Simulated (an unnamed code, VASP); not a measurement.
## Ti6Mo in VASP and in the unnamed code

```
Ti Mo
1.0
     4.57611    0.00000    0.00000
     0.00000    3.38799    4.09780
     0.00000   -3.38799    4.09780
Ti Mo
6 1
Direct
  0.50000 0.98123 0.50742
  0.50000 0.50742 0.98123
  0.00000 0.81700 0.81700
  0.00000 0.18661 0.18661
  0.00000 0.68357 0.31839
  0.00000 0.31839 0.68357
  0.50000 0.00145 0.00145
```

Change from the starting cell: the structure that the rattled cell fell into.

Alike in both runs: functional PBE; k mesh 8 × 6 × 6; occupations gaussian, width 0.1 eV; no spin polarisation.

The unnamed code relaxed the structure, and its values are those at the end. VASP's run is a single point on that final structure, the one shown.

|  | VASP | unnamed code |
| --- | --- | --- |
| version | VASP 6.6.1 | unnamed code |
| potentials or method | VASP PAW PBE potentials, release 64 (Ti_sv, Mo_sv) | scalar-relativistic, plane waves, PAW |
| plane-wave cutoff (eV) | 550 | 420 |
| valence electrons in the cell | 86 | 86 |

```csv
,VASP,unnamed code,unnamed code less VASP
gap on the k mesh at the Fermi level (eV),none,none,-
pressure (GPa),-0.2,0.0,+0.14
rms of the force components (eV/Å),0.008,0.002,-0.0056
```

A gap of «none» marks a metal or a gap that the smearing closes. With one functional, cell and mesh, what is left measures potentials, basis and numerics.

Cost of the runs:

- unnamed code: 119 s of wall time on 1 thread of an Intel Xeon 6975P-C (Granite Rapids), started by `dft run input.yaml --threads 1 --pin off --max-ram 2560MiB --backend cpu --events-out ev --progress --plain --runs-dir out`.

Each time is that of a single run on a shared host, so it is rough. The unnamed code's time covers its whole relaxation, of 6 steps. The unnamed code was a development build.
